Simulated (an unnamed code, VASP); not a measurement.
**Two plane-wave programs on Pt**

```
CELL_PARAMETERS angstrom
0.29202 2.05384 2.05384
2.05384 0.29202 2.05384
2.05384 2.05384 0.29202
ATOMIC_POSITIONS crystal
Pt 0.00000 0.00000 0.00000
```

Change from the starting cell: equal engineering shear yz, xz and xy +0.1500, equal normal strain along x, y and z -0.0200.

Alike in both runs: task single point; functional LDA; k mesh 20 × 20 × 20; occupations gaussian, width 0.15 eV; no spin polarisation.

|  | VASP | unnamed code |
| --- | --- | --- |
| version | VASP 6.6.1 | unnamed code |
| potentials or method | VASP PAW LDA potentials, release 64 (Pt), cutoff 520 eV | scalar-relativistic, plane waves, PAW |
| valence electrons in the cell | 10 | 18 |

```tsv
	VASP	unnamed code	unnamed code less VASP
gap on the k mesh at the Fermi level (eV)	none	none	-
pressure (GPa)	55.1	53.8	-1.35
traceless stress, the component that is largest in VASP (GPa)	-28.66	-28.19	+0.468
```

LDA's correlation is that of Perdew and Zunger in VASP and of Perdew and Wang (1992) in the unnamed code. A gap of «none» marks a metal or a gap that the smearing closes. Both programs put the cell under a high pressure, so it lies far from rest at this level. VASP's potentials hold 10 valence electrons a cell and the unnamed code's 18, so a difference there can come from the potentials and not from the codes.

Spin-orbit coupling is off throughout.

Run times:

|  | VASP | unnamed code |
| --- | --- | --- |
| wall time | not given | 4.8 s |
| run on | 1 core | 1 thread |
| processor | Intel Xeon Platinum 8488C (Sapphire Rapids) | Intel Xeon 6975P-C (Granite Rapids) |
| launch command | `mpirun -np 1 vasp_std > vasp.out` | `dft run input.yaml --threads 1 --pin off --max-ram 2048MiB --backend cpu --events-out ev --progress --plain --runs-dir out` |

Each run was timed once on a shared host, so it is rough. A time includes anything else that the run computed. The unnamed code was a development build. These times show the scale of the cost.
